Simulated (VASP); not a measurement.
Here is a VASP 6.6.1 calculation.

File INCAR:

```
ALGO     = Normal         # electronic algorithm
EDIFF    = 1E-8           # SCF threshold, eV
ENCUT    = 520            # plane-wave cutoff, eV
GGA      = PS             # functional
ISIF     = 2              # what is computed and relaxed
ISMEAR   = 0              # smearing method
LASPH    = True           # aspherical terms in the spheres
LCHARG   = False          # write CHGCAR
LEFG     = True         
LREAL    = Auto         
LUSENCCL = False        
LWAVE    = False          # write WAVECAR
NBANDS   = 86             # bands
NELM     = 80             # most SCF steps
PREC     = Accurate       # precision mode
SIGMA    = 0.01           # smearing width, eV
```

KPOINTS

```
k-points
0
Gamma
  7 7 7
```

Contents of POSCAR:

```
ZnO
1.0
   -4.8739620000      2.8139832727      5.2057090000
    4.8739620000     -2.8139832727      5.2057090000
    1.6246540000      2.8139832727     -5.2057090000
Zn O
8 8
Direct
    0.5833333334      0.4166666666      0.5000000000
    0.0833333334      0.9166666666      0.5000000000
    0.0833333334      0.4166666666      0.0000000000
    0.5833333334      0.9166666666      0.0000000000
    0.1666666666      0.3333333334      0.5000000000
    0.6666666666      0.8333333334      0.5000000000
    0.6666666666      0.3333333334      0.0000000000
    0.1666666666      0.8333333334      0.0000000000
    0.3561716666      0.5228383334      0.5000000000
    0.8561716666      0.0228383334      0.5000000000
    0.8561716666      0.5228383334      0.0000000000
    0.3561716666      0.0228383334      0.0000000000
    0.7728383334      0.6061716666      0.5000000000
    0.2728383334      0.1061716666      0.5000000000
    0.2728383334      0.6061716666      0.0000000000
    0.7728383334      0.1061716666      0.0000000000
```

Potentials or basis: VASP PAW PBE potentials, release 64 (Zn, O).

Run with:

```sh
$ cat potpaw_PBE.64/Zn/POTCAR potpaw_PBE.64/O/POTCAR > POTCAR
$ mpirun -np 1 vasp_std > vasp.out
```

Problem. What does it give for the pressure?

Solution. -0.5 GPa.

Problem. What does it give for the largest force?

Solution. 0.064 eV/Å.

Problem. Estimate the band gap on the k mesh.

Solution. 0.69 eV.

Stress tensor (GPa, compression positive):
```
-1.09 -0.01  0.00
-0.01 -1.10  0.00
 0.00  0.00  0.63
```

Caveat: semilocal functionals underestimate gaps, and a narrow one can read as zero; without QUAD_EFG the Cq values of the log hold for a quadrupole moment of 1 mb, not for the nuclei; the PAW data sets were made with another functional, which shifts forces and pressure a little.

**The experiment to reproduce.**

From “Electronic structure of alkaline earth and post-transition metal oxides”, 2009, arxiv:0908.1581, for a bulk crystal of ZnO: band gap 3.37 eV.

Against the measured gap of ZnO, 3.37 eV (quoted in “Electronic structure of alkaline earth and post-transition metal oxides”, 2009, arxiv:0908.1581), the calculated 0.69 eV is off by -2.68 eV. So large a miss can be the level of theory's own, or it may mean another phase, state or a wrong row. The value is that of PBEsol on a finite k mesh, which can miss the band edges, without temperature or zero-point motion. Semilocal functionals fall short of measured gaps as a rule.

Time and hardware: the VASP run behind this (16 atoms in its input) took 19 min of wall time on one NVIDIA H100 GPU, with one MPI rank of AMD EPYC 7R13 (Zen 3). The host and GPU were shared with other jobs.
